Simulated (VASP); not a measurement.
# FePt (P4/mmm) in VASP: settings compared

Aim: see how the results for FePt move with the level of theory and the settings. Levels: PBE, r2SCAN. Tasks: electric field gradients.

All numbers are computed with VASP 6.6.1; they aren't measurements. Logs are shortened: lines on timing, memory, paths and dates and some standing lists are left out, and cuts for length are marked.

## 1. The cell of the first run

It takes space group P4/mmm (No. 123, tetragonal). The conventional cell has a = 2.724 Å, b = 2.724 Å, c = 3.720 Å, α = 90.00°, β = 90.00°, γ = 90.00°. Within 3.5 Å of Fe (site symmetry 4/mmm) lie 8 Pt at 2.68 Å and 4 Fe at 2.72 Å. Within 3.5 Å of Pt (site symmetry 4/mmm) lie 8 Fe at 2.68 Å and 4 Pt at 2.72 Å.

## 2. Electric field gradients, PBE, collinear spin, ferromagnetic start

INCAR reads:

```
PREC = Accurate ; ENCUT = 520
EDIFF = 1E-8 ; ISMEAR = -1
SIGMA = 0.05 ; LREAL = F
LASPH = T ; NELM = 150
ALGO = Normal ; ISIF = 2
LWAVE = F ; LCHARG = F
ISPIN = 2 ; MAGMOM = 3 0
LORBIT = 11 ; LMAXMIX = 4
GGA = PE ; LEFG = T
NBANDS = 20
```

KPOINTS reads:

```
regular mesh
0
Gamma
  12 12 9
```

POSCAR reads:

```
FePt
1.0
    2.7235000000      0.0000000000      0.0000000000
    0.0000000000      2.7235000000      0.0000000000
    0.0000000000      0.0000000000      3.7200000000
Fe Pt
1 1
Direct
    0.0000000000      0.0000000000      0.0000000000
    0.5000000000      0.5000000000      0.5000000000
```

Potentials or basis: VASP PAW PBE potentials, release 64 (Fe, Pt).

Command:

```console
> cat potpaw_PBE.64/Fe/POTCAR potpaw_PBE.64/Pt/POTCAR > POTCAR
> mpirun -np 1 vasp_std > vasp.out
```

OUTCAR:

```text
PREC = Accurate
   ENCUT = 520
   EDIFF = 1E-8
   ISMEAR = -1
   LREAL = F
   LASPH = T
   NELM = 150
   ISIF = 2
   ISPIN = 2
   LORBIT = 11
   GGA = PE

 ion  position               nearest neighbor table
   1  0.000  0.000  0.000-   2 2.68   2 2.68   2 2.68   2 2.68   2 2.68   2 2.68   2 2.68   2 2.68

   2  0.500  0.500  0.500-   1 2.68   1 2.68   1 2.68   1 2.68   1 2.68   1 2.68   1 2.68   1 2.68

  LATTYP: Found a simple tetragonal cell.
 ALAT       =     2.7235000000
 C/A-ratio  =     1.3658894804

  Lattice vectors:

 A1 = (   2.7235000000,   0.0000000000,   0.0000000000)
 A2 = (   0.0000000000,   2.7235000000,   0.0000000000)
 A3 = (   0.0000000000,   0.0000000000,   3.7200000000)

Analysis of symmetry for initial positions (statically):
=====================================================================
 Subroutine PRICEL returns:
 Original cell was already a primitive cell.

 Routine SETGRP: Setting up the symmetry group for a
 simple tetragonal supercell.

 Subroutine GETGRP returns: Found 16 space group operations
 (whereof 16 operations were pure point group operations)
 out of a pool of 16 trial point group operations.

The static configuration has the point symmetry D_4h.

Analysis of symmetry for dynamics (positions and initial velocities):
=====================================================================
 Subroutine PRICEL returns:
 Original cell was already a primitive cell.

 Routine SETGRP: Setting up the symmetry group for a
 simple tetragonal supercell.

 Subroutine GETGRP returns: Found 16 space group operations
 (whereof 16 operations were pure point group operations)
 out of a pool of 16 trial point group operations.

The dynamic configuration has the point symmetry D_4h.

Analysis of structural, dynamic, and magnetic symmetry:
=====================================================================
 Subroutine PRICEL returns:
 Original cell was already a primitive cell.

 Routine SETGRP: Setting up the symmetry group for a
 simple tetragonal supercell.

[... 163 lines left out ...]
      2       2.3495      1.00000
      3       2.5265      1.00000
      4       5.2517      1.00000
      5       5.2517      1.00000
      6       5.7785      1.00000
[... 541 lines left out ...]
     19      29.4876      0.00000
     20      29.6115      0.00000

 [... further k-points ...]

 spin component 2

 k-point     1 :       0.0000    0.0000    0.0000
  band No.  band energies     occupation
      1      -0.7543      1.00000
      2       2.9191      1.00000
      3       2.9255      1.00000
      4       6.3390      1.00000
      5       6.3390      1.00000
      6       7.9115      1.00000
[... 541 lines left out ...]
     19      29.8618      0.00000
     20      29.9682      0.00000

 [... further k-points ...]

------------------------ aborting loop because EDIFF is reached ----------------------------------------

  FORCE on cell =-STRESS in cart. coord.  units (eV):
  Direction    XX          YY          ZZ          XY          YZ          ZX
  --------------------------------------------------------------------------------------
  -------------------------------------------------------------------------------------
  Total        0.4771895      0.4771895      0.6710923      0.0000000      0.0000000      0.0000000
  in kB       27.7079116     27.7079116     38.9668369      0.0000000      0.0000000      0.0000000
  external PRESSURE =      31.4608867 kB  Pullay stress =       0.0000000 kB

 VOLUME and BASIS-vectors are now :
 -----------------------------------------------------------------------------
  energy-cutoff  :      520.00
  volume of cell :       27.59
      direct lattice vectors                 reciprocal lattice vectors
     2.723500000  0.000000000  0.000000000     0.367174592  0.000000000  0.000000000
     0.000000000  2.723500000  0.000000000     0.000000000  0.367174592  0.000000000
     0.000000000  0.000000000  3.720000000     0.000000000  0.000000000  0.268817204

 POSITION                                       TOTAL-FORCE (eV/Angst)
 -----------------------------------------------------------------------------------
      0.00000      0.00000      0.00000         0.000000      0.000000      0.000000
      1.36175      1.36175      1.86000         0.000000      0.000000      0.000000
 -----------------------------------------------------------------------------------
    total drift:                               -0.000000      0.000000      0.000000

  FREE ENERGIE OF THE ION-ELECTRON SYSTEM (eV)
  ---------------------------------------------------
  free  energy   TOTEN  =       -14.8045214850 eV

  energy  without entropy=      -14.7924504423  energy(sigma->0) =      -14.79848596

 Electric field gradients (V/A^2)
---------------------------------------------------------------------
 ion       V_xx      V_yy      V_zz      V_xy      V_xz      V_yz
---------------------------------------------------------------------
   1      -9.238    -9.238    18.475     0.000     0.000    -0.000
   2     -33.923   -33.923    67.845     0.000     0.000     0.000
---------------------------------------------------------------------

 Electric field gradients after diagonalization (V/A^2)
 (convention: |V_zz| > |V_xx| > |V_yy|)
----------------------------------------------------------------------
 ion       V_xx      V_yy      V_zz     asymmetry (V_yy - V_xx)/ V_zz
----------------------------------------------------------------------
   1      -9.238    -9.238    18.475       0.000
   2     -33.923   -33.923    67.845       0.000
----------------------------------------------------------------------

           NMR quadrupolar parameters

 Cq : quadrupolar parameter    Cq=e*Q*V_zz/h
 eta: asymmetry parameters     (V_yy - V_xx)/ V_zz
 Q  : nuclear electric quadrupole moment in mb (millibarn)
----------------------------------------------------------------------
 ion       Cq(MHz)       eta       Q (mb)
----------------------------------------------------------------------
   1       0.045       0.000       1.000
   2       0.164       0.000       1.000
----------------------------------------------------------------------

 total charge

# of ion       s       p       d       tot
------------------------------------------
    1        0.410   0.452   6.124   6.986
    2        0.715   0.665   8.056   9.436
--------------------------------------------------
tot          1.125   1.117  14.180  16.422

 magnetization (x)

# of ion       s       p       d       tot
------------------------------------------
    1        0.005  -0.008   2.930   2.927
    2       -0.026  -0.067   0.427   0.334
--------------------------------------------------
tot         -0.021  -0.075   3.357   3.261
```

Wall time 2.1 min (1 thread of Intel Xeon Platinum 8259CL at 2.50GHz (Skylake/Cascade Lake), shared host); peak memory 0.24 GiB.

What came out:

- Free energy: -14.8045 eV
- Pressure: 3.1 GPa
- Net moment: 3.28 μB per cell
- Site moments: Fe +2.93; Pt +0.33 μB
- Largest electric field gradient by atom: Fe +18.5; Pt +67.8 V/Å²
- Valence electrons inside the program's atomic spheres: Fe 6.99; Pt 9.44

Electric field gradients, principal values (V/Å²):
```
atom    least   middle  greatest (by size)
1 Fe   -9.238   -9.238              18.475
2 Pt  -33.923  -33.923              67.845
```

Caveat: the cell stands under pressure; without QUAD_EFG the Cq values of the log hold for a quadrupole moment of 1 mb, not for the nuclei; spin-orbit coupling is left out, which moves the levels of the heavy elements.

## 3. Electric field gradients, r2SCAN, collinear spin, ferromagnetic start

POSCAR is that of step 2.

INCAR.step1 reads:

```
SYSTEM = FePt
ALGO = Normal ; EDIFF = 1E-4
ENCUT = 520 ; GGA = PE
ISMEAR = -1 ; ISPIN = 2
LASPH = .True. ; LCHARG = .False.
LMAXMIX = 4 ; LREAL = .False.
LWAVE = .True. ; MAGMOM = 3 0
NBANDS = 20 ; NELM = 150
PREC = Accurate ; SIGMA = 0.05
```

INCAR.step2 reads:

```
SYSTEM = FePt
ALGO = Normal ; EDIFF = 1E-8
ENCUT = 520 ; ISIF = 2
ISMEAR = -1 ; ISPIN = 2
ISTART = 1 ; LASPH = .True.
LCHARG = .False. ; LEFG = .True.
LMAXMIX = 4 ; LMIXTAU = .True.
LORBIT = 11 ; LREAL = .False.
LWAVE = .False. ; MAGMOM = 3 0
METAGGA = R2SCAN ; NBANDS = 20
NELM = 150 ; PREC = Accurate
SIGMA = 0.05
```

KPOINTS reads:

```
k-points
0
Gamma
  12 12 9
  0 0 0
```

Potentials or basis: VASP PAW PBE potentials, release 64 (Fe, Pt).

Command:

```console
> cat potpaw_PBE.64/Fe/POTCAR potpaw_PBE.64/Pt/POTCAR > POTCAR
> cp INCAR.step1 INCAR
> mpirun -np 1 vasp_std > vasp.out
> cp INCAR.step2 INCAR
> mpirun -np 1 vasp_std > vasp.out
```

OUTCAR:

```text
SYSTEM = FePt
   EDIFF = 1E-8
   ENCUT = 520
   ISIF = 2
   ISMEAR = -1
   ISPIN = 2
   ISTART = 1
   LASPH = .True.
   LORBIT = 11
   LREAL = .False.
   METAGGA = R2SCAN
   NELM = 150
   PREC = Accurate

 ion  position               nearest neighbor table
   1  0.000  0.000  0.000-   2 2.68   2 2.68   2 2.68   2 2.68   2 2.68   2 2.68   2 2.68   2 2.68

   2  0.500  0.500  0.500-   1 2.68   1 2.68   1 2.68   1 2.68   1 2.68   1 2.68   1 2.68   1 2.68

  LATTYP: Found a simple tetragonal cell.
 ALAT       =     2.7235000000
 C/A-ratio  =     1.3658894804

  Lattice vectors:

 A1 = (   2.7235000000,   0.0000000000,   0.0000000000)
 A2 = (   0.0000000000,   2.7235000000,   0.0000000000)
 A3 = (   0.0000000000,   0.0000000000,   3.7200000000)

Analysis of symmetry for initial positions (statically):
=====================================================================
 Subroutine PRICEL returns:
 Original cell was already a primitive cell.

 Routine SETGRP: Setting up the symmetry group for a
 simple tetragonal supercell.

 Subroutine GETGRP returns: Found 16 space group operations
 (whereof 16 operations were pure point group operations)
 out of a pool of 16 trial point group operations.

The static configuration has the point symmetry D_4h.

Analysis of symmetry for dynamics (positions and initial velocities):
=====================================================================
 Subroutine PRICEL returns:
 Original cell was already a primitive cell.

 Routine SETGRP: Setting up the symmetry group for a
 simple tetragonal supercell.
[... 1290 lines left out ...]
  -------------------------------------------------------------------------------------
  Total        0.3822012      0.3822012      0.3095846      0.0000000     -0.0000000     -0.0000000
  in kB       22.1924337     22.1924337     17.9759634      0.0000000     -0.0000000     -0.0000000
  external PRESSURE =      20.7869436 kB  Pullay stress =       0.0000000 kB

 VOLUME and BASIS-vectors are now :
 -----------------------------------------------------------------------------
  energy-cutoff  :      520.00
  volume of cell :       27.59
      direct lattice vectors                 reciprocal lattice vectors
     2.723500000  0.000000000  0.000000000     0.367174592  0.000000000  0.000000000
     0.000000000  2.723500000  0.000000000     0.000000000  0.367174592  0.000000000
     0.000000000  0.000000000  3.720000000     0.000000000  0.000000000  0.268817204

 POSITION                                       TOTAL-FORCE (eV/Angst)
 -----------------------------------------------------------------------------------
      0.00000      0.00000      0.00000         0.000000      0.000000      0.000000
      1.36175      1.36175      1.86000         0.000000      0.000000      0.000000
 -----------------------------------------------------------------------------------
    total drift:                               -0.000000      0.000000      0.000000

  FREE ENERGIE OF THE ION-ELECTRON SYSTEM (eV)
  ---------------------------------------------------
  free  energy   TOTEN  =       -66.5457918717 eV

  energy  without entropy=      -66.5368415325  energy(sigma->0) =      -66.54131670

 Electric field gradients (V/A^2)
---------------------------------------------------------------------
 ion       V_xx      V_yy      V_zz      V_xy      V_xz      V_yz
---------------------------------------------------------------------
   1     -13.364   -13.364    26.728    -0.000    -0.000    -0.000
   2     -44.685   -44.685    89.369    -0.000     0.000     0.000
---------------------------------------------------------------------

 Electric field gradients after diagonalization (V/A^2)
 (convention: |V_zz| > |V_xx| > |V_yy|)
----------------------------------------------------------------------
 ion       V_xx      V_yy      V_zz     asymmetry (V_yy - V_xx)/ V_zz
----------------------------------------------------------------------
   1     -13.364   -13.364    26.728       0.000
   2     -44.685   -44.685    89.369       0.000
----------------------------------------------------------------------

           NMR quadrupolar parameters

 Cq : quadrupolar parameter    Cq=e*Q*V_zz/h
 eta: asymmetry parameters     (V_yy - V_xx)/ V_zz
 Q  : nuclear electric quadrupole moment in mb (millibarn)
----------------------------------------------------------------------
 ion       Cq(MHz)       eta       Q (mb)
----------------------------------------------------------------------
   1       0.065       0.000       1.000
   2       0.216       0.000       1.000
----------------------------------------------------------------------

 total charge

# of ion       s       p       d       tot
------------------------------------------
    1        0.419   0.478   6.050   6.947
    2        0.721   0.676   8.075   9.472
--------------------------------------------------
tot          1.140   1.153  14.125  16.419

 magnetization (x)

# of ion       s       p       d       tot
------------------------------------------
    1        0.017  -0.016   3.245   3.246
    2       -0.025  -0.092   0.450   0.334
--------------------------------------------------
tot         -0.008  -0.108   3.695   3.580
```

Run time: 7.2 min. Hardware: 1 thread of Intel Xeon Platinum 8259CL at 2.50GHz (Skylake/Cascade Lake), shared host; peak memory 0.25 GiB.

What came out:

* Free energy: -66.5458 eV
* Pressure: 2.1 GPa
* Net moment: 3.55 μB per cell
* Site moments: Fe +3.25; Pt +0.33 μB
* Largest electric field gradient by atom: Fe +26.7; Pt +89.4 V/Å²
* Valence electrons inside the program's atomic spheres: Fe 6.95; Pt 9.47

Stress tensor (GPa, compression positive):
```
2.22 0.00 0.00
0.00 2.22 0.00
0.00 0.00 1.80
```

Electric field gradients, principal values (V/Å²):
| atom | least | middle | greatest (by size) |
| --- | --- | --- | --- |
| 1 Fe | -13.364 | -13.364 | 26.728 |
| 2 Pt | -44.685 | -44.685 | 89.369 |

Caveat: without QUAD_EFG the Cq values of the log hold for a quadrupole moment of 1 mb, not for the nuclei; the PAW data sets were made with another functional, which shifts forces and pressure a little; spin-orbit coupling is left out, which moves the levels of the heavy elements.
